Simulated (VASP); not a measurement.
# YSi2: single point with LDA

Crystal: YSi2.

```xyz
3
Lattice="3.8500 0.0000 0.0000 -1.9250 3.3342 0.0000 0.0000 0.0000 4.1400" Properties=species:S:1:pos:R:3 pbc="T T T"
Y     1.9074    3.3328    4.1398
Si   -0.0296    2.2827    2.1395
Si    1.9057    1.0904    2.0501
```

```json
{
  "Program": "VASP 6.6.1",
  "Task": "single point",
  "Functional": "LDA",
  "Potentials or basis": "VASP PAW LDA potentials, release 64 (Y_sv, Si)",
  "Cutoff": "520 eV",
  "k mesh": "6 × 6 × 5",
  "Occupations": "methfessel-paxton, width 0.1 eV",
  "Spin": "no spin polarisation",
  "Dipole correction": "no",
  "Further INCAR settings": "ALGO = Normal; EDIFF = 1e-06; NBANDS = 16"
}
```

```yaml
Pressure: 5.6 GPa
Largest_force: 1.371 eV/Å
Band_gap_on_the_k_mesh: zero (an odd number of electrons rules out a gap without spin polarisation)
```

Forces on the atoms (eV/Å):
```
Y   -0.031  0.077  0.242
Si   0.139 -1.361 -0.084
Si  -0.108  1.284 -0.158
```

Stress tensor (GPa, compression positive):
```
 6.53  0.38 -0.03
 0.38 14.24 -0.08
-0.03 -0.08 -4.01
```

Levels at points of the mesh, in eV from the Fermi level:
| k point | band 6 | band 7 | band 8 | band 9 | band 10 | band 11 | band 12 | band 13 |
| --- | --- | --- | --- | --- | --- | --- | --- | --- |
| (0.00, 0.00, 0.00) | -3.71 | -3.25 | -3.24 | -2.13 | -0.13 | 0.78 | 1.35 | 2.26 |
| (0.50, 0.00, 0.00) | -9.16 | -4.28 | -3.51 | -2.84 | 0.34 | 1.10 | 2.03 | 2.69 |
| (0.00, 0.50, 0.00) | -9.56 | -4.11 | -3.30 | -2.71 | -0.05 | 1.05 | 1.92 | 2.80 |
| (0.50, 0.50, 0.00) | -9.10 | -4.31 | -3.53 | -2.86 | 0.41 | 1.10 | 2.06 | 2.68 |

Run time: 84 s on 1 thread of Intel Xeon 8259CL, with other jobs on the host, peak memory 0.23 GiB.

Caveat: the cell stands under pressure; forces of over 1 eV/Å act on the atoms, so gaps and moduli don't describe the material at rest.
